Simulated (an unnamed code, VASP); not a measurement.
**Two plane-wave programs on SiO2**

The input INCAR:

```
PREC     = Accurate       # precision mode
ENCUT    = 1000           # plane-wave cutoff, eV
EDIFF    = 1E-6           # SCF threshold, eV
ISMEAR   = 0              # smearing method
SIGMA    = 0.01           # smearing width, eV
LREAL    = False          # projectors in reciprocal space
LASPH    = True           # aspherical terms in the spheres
NELM     = 120            # most SCF steps
ALGO     = Normal         # electronic algorithm
ISIF     = 2              # what is computed and relaxed
LWAVE    = False          # write WAVECAR
LCHARG   = False          # write CHGCAR
LDIPOL   = True         
IDIPOL   = 3            
DIPOL    = 0.5 0.5 0.320
NBANDS   = 15             # bands
GGA_COMPAT= False        
NELMDL   = -8
```

Contents of KPOINTS:

```
Automatic mesh
0
Gamma
  12 12 1
```

POSCAR

```
SiO2
1.0
    2.5989675079      0.0000000000      0.0000000000
   -1.2994837539      2.2507718854      0.0000000000
    0.0000000000      0.0000000000     28.1290830376
Si O
1 2
Direct
    0.3333333333      0.6666666667      0.3199535508
    0.6666666667      0.3333333333      0.3579920144
    0.6666666667      0.3333333333      0.2819150873
```

Input for the unnamed code:

```yaml
crystal:
  lattice:
    - [2.5989675079, 0.0, 0.0]
    - [-1.2994837539, 2.2507718854, 0.0]
    - [0.0, 0.0, 28.1290830376]
  atoms:
    - { symbol: Si, position: [0.3333333333, 0.6666666667, 0.3199535508] }
    - { symbol: O, position: [0.6666666667, 0.3333333333, 0.3579920144] }
    - { symbol: O, position: [0.6666666667, 0.3333333333, 0.2819150873] }
  periodic: [true, true, false]
kpoints:
  mp_grid: { grid: [12, 12, 1] }
  band_path:
    path: [[0.0, 0.0, 0.0], [0.5, 0.0, 0.0], [0.3333333333, 0.3333333333, 0.0]]
    npoints: 1
hamiltonian:
  xc: lda
scf:
  occupations: { method: fixed }
  n_extra_bands: 4
output:
  forces: true
  stress: true
  eigenvalues: true
  write_density: true
  write_potential: true
  elf: true
  volumetric_format: npy
```

Alike in both runs: task single point; functional LDA; k mesh 12 × 12 × 1; no spin polarisation.

|  | VASP | unnamed code |
| --- | --- | --- |
| version | VASP 6.6.1 | unnamed code |
| potentials or method | VASP PAW LDA potentials, release 64 (Si, O_h) | plane waves, PAW |
| plane-wave cutoff (eV) | 1000 | 420 |
| occupations | gaussian, width 0.01 eV | fixed |
| valence electrons in the cell | 16 | 16 |

|  | VASP | unnamed code | unnamed code less VASP |
| --- | --- | --- | --- |
| gap on the k mesh at the Fermi level (eV) | 3.46 | 3.45 | -0.011 |
| rms of the force components (eV/Å) | 0.040 | 0.011 | -0.0295 |

LDA's correlation is that of Perdew and Zunger in VASP and of Perdew and Wang (1992) in the unnamed code. Atom by atom the forces differ by 0.029 eV/Å (rms over components). The unnamed code's warnings: xc potential rough in thin density.

Run times:

- unnamed code: 2.5 s of wall time on 2 threads of an AMD EPYC 7R13 (Zen 3), started by `dft run input.yaml --threads 2 --pin off --max-ram 18432MiB --backend cpu --events-out ev --progress --plain --runs-dir out`.

Each run was timed once on a host shared with other jobs, which can slow it. A run may also have computed things that aren't shown. The unnamed code was a development build. These times show the scale of the cost.
